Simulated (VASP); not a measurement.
Write the native input for VASP 6.6.1 that does the following.

| Item | Value |
| --- | --- |
| Task | single point |
| Functional | PBE |
| Potentials or basis | VASP PAW PBE potentials, release 64 (Li_sv, Nb_sv, O) |
| Cutoff | 520 eV |
| k mesh | 6 × 6 × 6 |
| Occupations | gaussian, width 0.02 eV |
| Spin | no spin polarisation |
| Dipole correction | no |
| Further INCAR settings | ALGO = Normal; EDIFF = 1e-06; NBANDS = 45 |

The structure of LiNbO3 lies in POSCAR:

```
LiNbO3
1.0
    2.5095200013      1.4488720483      4.5447160772
   -2.5095200013      1.4488720483      4.5447160772
    0.0000000000     -2.8977440965      4.5447160772
Li Nb O
2 2 6
Direct
    0.2838428747      0.2838428747      0.2838428747
    0.7838428747      0.7838428747      0.7838428747
   -0.0003197539     -0.0003197539     -0.0003197539
    0.4996802461      0.4996802461      0.4996802461
    0.0966444378      0.3768602040      0.7147872375
    0.7147872375      0.0966444378      0.3768602040
    0.3768602040      0.7147872375      0.0966444378
    0.2147872375      0.8768602040      0.5966444378
    0.8768602040      0.5966444378      0.2147872375
    0.5966444378      0.2147872375      0.8768602040
```

The input as run:

INCAR

```
PREC = Accurate
ENCUT = 520
EDIFF = 1E-6
ISMEAR = 0
SIGMA = 0.02
LREAL = F
LASPH = T
NELM = 60
ALGO = Normal
ISIF = 2
LWAVE = F
LCHARG = T
GGA = PE
LELF = T
LVHAR = T
NBANDS = 45
```

KPOINTS

```
regular mesh
0
Gamma
  6 6 6
```

Potentials or basis: VASP PAW PBE potentials, release 64 (Li_sv, Nb_sv, O).

Launch:

```sh
$ cat potpaw_PBE.64/Li_sv/POTCAR potpaw_PBE.64/Nb_sv/POTCAR potpaw_PBE.64/O/POTCAR > POTCAR
$ mpirun -np 1 vasp_std > vasp.out
```

Results of the run:

```
Largest force          : 0.033 eV/Å
Band gap on the k mesh : 3.63 eV (least direct gap 3.71 eV)
```

Wall time 2.7 min on 1 thread of Intel(R) Xeon(R) Platinum 8375C CPU @ 2.90GHz (Ice Lake) (shared host), peak memory 0.3 GiB.
